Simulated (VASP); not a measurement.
Set up this calculation in VASP 6.6.1, as the native input.

```
Task                   : single point
Functional             : PBEsol
Potentials or basis    : VASP PAW PBE potentials, release 64 (Al, Pd)
Cutoff                 : 500 eV
k mesh                 : 11 × 11 × 11
Occupations            : methfessel-paxton, width 0.1 eV
Spin                   : no spin polarisation
Dipole correction      : no
Further INCAR settings : ALGO = Normal; EDIFF = 1e-06; NBANDS = 18
```

The structure of Al3Pd lies in POSCAR:

```
Al3Pd
1.0
    3.9246662806      0.0000000000      0.0000000000
    0.0000000000      3.9246662806      0.0000000000
    0.0000000000      0.0000000000      3.9246662806
Al Pd
3 1
Direct
    0.0000000000      0.5000000000      0.5000000000
    0.5000000000      0.0000000000      0.5000000000
    0.5000000000      0.5000000000      0.0000000000
    0.0000000000      0.0000000000      0.0000000000
```

One way to write it, as run:

INCAR

```
  PREC = Accurate
  ENCUT = 500
  EDIFF = 1E-6
  ISMEAR = 1
  SIGMA = 0.1
  LREAL = False
  LASPH = True
  NELM = 120
  ALGO = Normal
  ISIF = 2
  LWAVE = False
  LCHARG = True
  GGA = PS
  LELF = True
  LVHAR = True
  NBANDS = 18
  GGA_COMPAT = False
```

KPOINTS

```
regular mesh
0
Gamma
  11 11 11
```

Potentials or basis: VASP PAW PBE potentials, release 64 (Al, Pd).

Run with:

```bash
$ cat potpaw_PBE.64/Al/POTCAR potpaw_PBE.64/Pd/POTCAR > POTCAR
$ mpirun -np 1 vasp_std > vasp.out
```

Results of the run:

The pressure is 0.1 GPa and the band gap on the k mesh is zero (an odd number of electrons rules out a gap without spin polarisation).

Caveat: the PAW data sets were made with another functional, which shifts forces and pressure a little.

Wall time 78 s on 1 thread of Intel(R) Xeon(R) Processor (Emerald Rapids) (shared host), peak memory 0.2 GiB.
